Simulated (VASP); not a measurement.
# CdTe (P1) in VASP: single point with PBE

Aim: the single point of CdTe with PBE.

Everything below comes from runs of VASP 6.6.1. Logs are shortened: lines on timing, memory, paths and dates and some standing lists are left out, and cuts for length are marked.

## (1) The cell of the first run

The typed cell holds 2 atoms: a = 4.705 Å, b = 4.592 Å, c = 4.765 Å, α = 60.35°, β = 59.69°, γ = 60.85°.

## (2) Single point, PBE (atoms moved at random and the cell strained at random)

The input, INCAR:

```
PREC = Accurate ; ENCUT = 520
EDIFF = 1E-6 ; ISMEAR = 0
SIGMA = 0.02 ; LREAL = False
LASPH = True ; NELM = 60
ALGO = Normal ; ISIF = 2
LWAVE = False ; LCHARG = True
GGA = PE ; LELF = True
LVHAR = True ; NBANDS = 16
```

The input, KPOINTS:

```
regular mesh
0
Gamma
  8 8 8
```

The input, POSCAR:

```
CdTe
1.0
   -0.0227234500      3.3855056000      3.2667283000
    3.2697410000      0.0194864000      3.2245184500
    3.3319500500      3.4055048000     -0.0427226500
Cd Te
1 1
Direct
    0.0087815913     -0.0067659906     -0.0116271451
    0.7412184087      0.7567659906      0.7616271451
```

Potentials or basis: VASP PAW PBE potentials, release 64 (Cd, Te).

On the command line:

```console
> cat potpaw_PBE.64/Cd/POTCAR potpaw_PBE.64/Te/POTCAR > POTCAR
> mpirun -np 1 vasp_std > vasp.out
```

OUTCAR:

```text
PREC = Accurate
   ENCUT = 520
   EDIFF = 1E-6
   ISMEAR = 0
   LREAL = False
   LASPH = True
   NELM = 60
   ISIF = 2
   GGA = PE

 ion  position               nearest neighbor table
   1  0.009  0.993  0.988-   2 2.79   2 2.82   2 2.89   2 3.00
   2  0.741  0.757  0.762-   1 2.79   1 2.82   1 2.89   1 3.00

  LATTYP: Found a triclinic cell.
 ALAT       =     8.1227813595
 B/A-ratio  =     0.5791913048
 C/A-ratio  =     0.8156167596
 COS(alpha) =     0.0094422578
 COS(beta)  =     0.4236611097
 COS(gamma) =     0.8623172191

  Lattice vectors:

 A1 = (  -3.3773969500,   3.3655064000,   6.5761792500)
 A2 = (  -0.0227234500,   3.3855056000,   3.2667283000)
 A3 = (  -6.6244145000,  -0.0394856000,   0.0849325000)

Analysis of symmetry for initial positions (statically):
=====================================================================
 Subroutine PRICEL returns:
 Original cell was already a primitive cell.

 Routine SETGRP: Setting up the symmetry group for a
 triclinic supercell.

 Subroutine GETGRP returns: Found  1 space group operations
 (whereof  1 operations were pure point group operations)
 out of a pool of  2 trial point group operations.

The static configuration has the point symmetry C_1 .

Analysis of symmetry for dynamics (positions and initial velocities):
=====================================================================
 Subroutine PRICEL returns:
 Original cell was already a primitive cell.

 Routine SETGRP: Setting up the symmetry group for a
 triclinic supercell.

 Subroutine GETGRP returns: Found  1 space group operations
 (whereof  1 operations were pure point group operations)
 out of a pool of  2 trial point group operations.

The dynamic configuration has the point symmetry C_1 .

 Subroutine INISYM returns: Found  1 space group operations
 (whereof  1 operations are pure point group operations),
 and found     1 'primitive' translations

----------------------------------------------------------------------------------------

                                     Primitive cell

  volume of cell :      73.2594

  direct lattice vectors                    reciprocal lattice vectors
    -0.022723450  3.385505600  3.266728300    -0.149904869  0.148562801  0.151109429
     3.269741000  0.019486400  3.224518450     0.153829976 -0.148562505  0.155034240
     3.331950050  3.405504800 -0.042722650     0.148144317  0.146801952 -0.151109133

  length of vectors
     4.704644334  4.592287574  4.764575459     0.259569712  0.264140294  0.257549067

  position of ions in fractional coordinates (direct lattice)
     0.008781591  0.993234009  0.988372855
     0.741218409  0.756765991  0.761627145

  ion indices of the primitive-cell ions
   primitive index   ion index
                 1           1
                 2           2

----------------------------------------------------------------------------------------

 KPOINTS: regular mesh

Automatic generation of k-mesh.
 Grid dimensions read from file:
 generate k-points for:    8    8    8

 Generating k-lattice:

  Cartesian coordinates                     Fractional coordinates (reciprocal lattice)
    -0.018738109  0.018570350  0.018888679     0.125000000  0.000000000 -0.000000000
     0.019228747 -0.018570313  0.019379280    -0.000000000  0.125000000 -0.000000000
     0.018518040  0.018350244 -0.018888642     0.000000000  0.000000000  0.125000000

  Length of vectors
     0.032446214  0.033017537  0.032193633

  Shift w.r.t. Gamma in fractional coordinates (k-lattice)
     0.000000000  0.000000000  0.000000000

 Subroutine IBZKPT returns following result:
 ===========================================

 Found    260 irreducible k-points:

 Following reciprocal coordinates:
            Coordinates               Weight
  0.000000  0.000000  0.000000      1.000000
  0.125000  0.000000 -0.000000      2.000000
  0.250000  0.000000 -0.000000      2.000000
  0.375000  0.000000 -0.000000      2.000000
  0.500000  0.000000 -0.000000      1.000000
  0.000000  0.125000  0.000000      2.000000
[... 16 lines left out ...]
  0.125000  0.375000 -0.000000      2.000000
  0.250000  0.375000 -0.000000      2.000000
 [... further k-points ...]
   k-points           NKPTS =    260   k-points in BZ     NKDIM =    260   number of bands    NBANDS=     16
   number of dos      NEDOS =    301   number of ions     NIONS =      2
   total plane-waves  NPLWV =  46656
   dimension x,y,z NGX =    36 NGY =   36 NGZ =   36
   dimension x,y,z NGXF=    72 NGYF=   72 NGZF=   72
   ions per type =               1   1
   NGX,Y,Z   is equivalent  to a cutoff of  12.72, 13.03, 12.56 a.u.
   NGXF,Y,Z  is equivalent  to a cutoff of  25.44, 26.06, 25.12 a.u.
 SYSTEM =  unknown system
   PREC   = accura    normal or accurate (medium, high low for compatibility)
   ISTART =      0    job   : 0-new  1-cont  2-samecut
   ICHARG =      2    charge: 1-file 2-atom 10-const
   ISPIN  =      1    spin polarized calculation?
   LNONCOLLINEAR =      F non collinear calculations
   LSORBIT =      F    spin-orbit coupling
   LASPH  =      T    aspherical Exc in radial PAW
   ENCUT  =  520.0 eV  38.22 Ry    6.18 a.u.   8.75  8.54  8.86*2*pi/ulx,y,z
   NELM   =     60;   NELMIN=  2; NELMDL= -5     # of ELM steps
   EDIFF  = 0.1E-05   stopping-criterion for ELM
   LREAL  =      F    real-space projection
   EDIFFG = 0.1E-04   stopping-criterion for IOM
   NSW    =      0    number of steps for IOM
   IBRION =     -1    ionic relax: 0-MD 1-quasi-New 2-CG
   NFREE  =      0    steps in history (QN), initial steepest desc. (CG)
   ISIF   =      2    stress and relaxation
   ISYM   =      2    0-nonsym 1-usesym 2-fastsym
   POTIM  = 0.5000    time-step for ionic-motion
   TEBEG  =    0.0;   TEEND  =   0.0 temperature during run
   PSTRESS=    0.0 pullay stress
   NELECT =      18.0000    total number of electrons
   NUPDOWN=      -1.0000    fix difference up-down
   EMIN   =  10.00;   EMAX   =-10.00  energy-range for DOS
   EFERMI =   0.00;   METHOD = LEGACY
   ISMEAR =     0;   SIGMA  =   0.02  broadening in eV -4-tet -1-fermi 0-gaus
   EFERMI_NEDOS =   21; number of points for ismear=-14 and -15
   IALGO  =     38    algorithm
   IMIX   =      4    mixing-type and parameters
     AMIX     =   0.40;   BMIX     =  1.00
     AMIX_MAG =   1.60;   BMIX_MAG =  1.00
  volume/ion in A,a.u.               =      36.63       247.19
  Fermi-wavevector in a.u.,A,eV,Ry     =   1.025363  1.937656 14.304759  1.051370
  Thomas-Fermi vector in A             =   2.159200
   LORBIT       =      0    0 simple, 1 ext, 2 COOP (PROOUT), +10 PAW based schemes
   GGA     = PE    functional components
   LHFCALC =     F    Hartree Fock is set to
   AEXX    =    0.0000 exact exchange contribution
   IVDW    =     0    specifies the selected vdW correction
   LEPSILON=     F    determine dielectric tensor
   LRPA    =     F    only Hartree local field effects (RPA)
 non-spin polarized calculation
 Gauss-broadening in eV      SIGMA  =   0.02
  energy-cutoff  :      520.00
  volume of cell :       73.26
 maximum number of plane-waves:      1992
   NGX = 17   NGY = 17   NGZ = 17

 number of electron      17.9999997 magnetization

 Free energy of the ion-electron system (eV)
  ---------------------------------------------------
  ext. energy  EPLUGINS =         0.00000000
  ---------------------------------------------------
  free energy    TOTEN  =        -4.77492498 eV

  energy without entropy =       -4.77492498  energy(sigma->0) =       -4.77492498

 E-fermi :   1.8966     XC(G=0):  -8.2624

 val. band max:        1.8000973680   @ k =   0.0000   0.0000   0.0000
 cond. band min:       2.2820815049   @ k =   0.0000   0.0000   0.0000
 fundamental gap:      0.4819841369
 Fermi energy:         1.8965660571

 k-point     1 :       0.0000    0.0000    0.0000
  band No.  band energies     occupation
      1      -9.0922      2.00000
      2      -6.4140      2.00000
      3      -6.3735      2.00000
      4      -6.3202      2.00000
      5      -6.1623      2.00000
      6      -6.1576      2.00000
[... 8 lines left out ...]
     15      10.7115      0.00000
     16      11.1213      0.00000

 k-point     2 :       0.1250    0.0000   -0.0000
  band No.  band energies     occupation
      1      -9.0421      2.00000
      2      -6.3948      2.00000
      3      -6.3471      2.00000
      4      -6.3055      2.00000
      5      -6.1623      2.00000
      6      -6.1590      2.00000
[... 8 lines left out ...]
     15      10.1065      0.00000
     16      10.4841      0.00000

 k-point     3 :       0.2500    0.0000   -0.0000
  band No.  band energies     occupation
      1      -8.9208      2.00000
      2      -6.3599      2.00000
      3      -6.3088      2.00000
      4      -6.2082      2.00000
      5      -6.1616      2.00000
      6      -6.1533      2.00000
[... 8 lines left out ...]
     15      10.0092      0.00000
     16      10.2585      0.00000

 k-point     4 :       0.3750    0.0000   -0.0000
  band No.  band energies     occupation
      1      -8.8006      2.00000
      2      -6.3317      2.00000
      3      -6.2945      2.00000
      4      -6.1632      2.00000
      5      -6.1563      2.00000
      6      -5.9937      2.00000
[... 8 lines left out ...]
     15      10.7058      0.00000
     16      10.8997      0.00000
[... 324 lines left out ...]
 k-point    22 :       0.0000    0.3750    0.0000
  band No.  band energies     occupation
      1      -8.8042      2.00000
      2      -6.3578      2.00000
      3      -6.3140      2.00000
      4      -6.1601      2.00000
      5      -6.1491      2.00000
      6      -5.9560      2.00000
[... 8 lines left out ...]
     15      10.7745      0.00000
     16      10.9691      0.00000

 k-point    23 :       0.1250    0.3750   -0.0000
  band No.  band energies     occupation
      1      -8.8100      2.00000
      2      -6.3537      2.00000
      3      -6.3067      2.00000
      4      -6.1831      2.00000
      5      -6.1450      2.00000
      6      -5.9860      2.00000
[... 8 lines left out ...]
     15      10.7759      0.00000
     16      11.4670      0.00000

 k-point    24 :       0.2500    0.3750   -0.0000
  band No.  band energies     occupation
      1      -8.7705      2.00000
      2      -6.3234      2.00000
      3      -6.2789      2.00000
      4      -6.2153      2.00000
      5      -6.1404      2.00000
      6      -5.9585      2.00000
[... 8 lines left out ...]
     15      11.8378      0.00000
     16      12.5071      0.00000

 [... further k-points ...]
[... 5 lines left out ...]
  --------------------------------------------------------------------------------------
  -------------------------------------------------------------------------------------
  Total       -0.0225323     -0.1370558      0.1352670     -0.1096767      0.5114006      0.3925082
  in kB       -0.4927789     -2.9973976      2.9582781     -2.3986196     11.1842855      8.5841195
  external PRESSURE =      -0.1772995 kB  Pullay stress =       0.0000000 kB

 VOLUME and BASIS-vectors are now :
 -----------------------------------------------------------------------------
  energy-cutoff  :      520.00
  volume of cell :       73.26
      direct lattice vectors                 reciprocal lattice vectors
    -0.022723450  3.385505600  3.266728300    -0.149904869  0.148562801  0.151109429
     3.269741000  0.019486400  3.224518450     0.153829976 -0.148562505  0.155034240
     3.331950050  3.405504800 -0.042722650     0.148144317  0.146801952 -0.151109133

 POSITION                                       TOTAL-FORCE (eV/Angst)
 -----------------------------------------------------------------------------------
      6.54063      3.41499      3.18916         0.421143      0.151406     -0.027705
      4.99529      5.11787      4.82903        -0.421143     -0.151406      0.027705
 -----------------------------------------------------------------------------------
    total drift:                                0.000342     -0.000186     -0.000301

  FREE ENERGIE OF THE ION-ELECTRON SYSTEM (eV)
  ---------------------------------------------------
  free  energy   TOTEN  =        -4.7749249769 eV

  energy  without entropy=       -4.7749249769  energy(sigma->0) =       -4.77492498
```

Wall time 4.8 min (1 thread of Intel Xeon 8259CL, shared host); peak memory 0.45 GiB.

What came out:

```
Free energy            : -4.7749 eV
Pressure               : 0.0 GPa
Largest force          : 0.448 eV/Å
Band gap on the k mesh : 0.48 eV
```

Forces on the atoms (eV/Å):
```
Cd   0.421  0.151 -0.028
Te  -0.421 -0.151  0.028
```

Levels at points of the mesh, in eV from the valence-band top:
```
           k point  band 5  band 6  band 7  band 8  band 9  band 10  band 11  band 12  band 13  band 14
(0.00, 0.00, 0.00)   -7.96   -7.96   -0.23   -0.09    0.00     0.48     4.39     4.63     4.71     7.26
(0.50, 0.00, 0.00)   -7.95   -7.67   -4.24   -0.86   -0.64     1.78     4.89     5.53     6.95     8.28
(0.00, 0.50, 0.00)   -7.94   -7.63   -4.04   -0.97   -0.65     1.50     4.76     5.32     6.86     8.33
(0.50, 0.50, 0.00)   -7.93   -7.52   -4.00   -1.79   -1.74     2.45     2.61     8.36     8.59     8.83
(0.00, 0.00, 0.50)   -7.94   -7.67   -3.92   -0.84   -0.56     1.58     4.95     5.29     6.79     8.29
(0.50, 0.00, 0.50)   -7.94   -7.57   -4.15   -1.70   -1.56     2.63     2.80     8.21     8.63     8.74
(0.00, 0.50, 0.50)   -7.94   -7.54   -4.03   -1.79   -1.66     2.39     2.82     8.21     8.56     8.87
(0.50, 0.50, 0.50)   -7.95   -7.66   -4.26   -0.93   -0.65     1.74     4.95     5.36     6.97     8.26
```

Caveat: the cell differs from its parent crystal (atoms moved at random and the cell strained at random); spin-orbit coupling is left out, which moves the levels of the heavy elements.
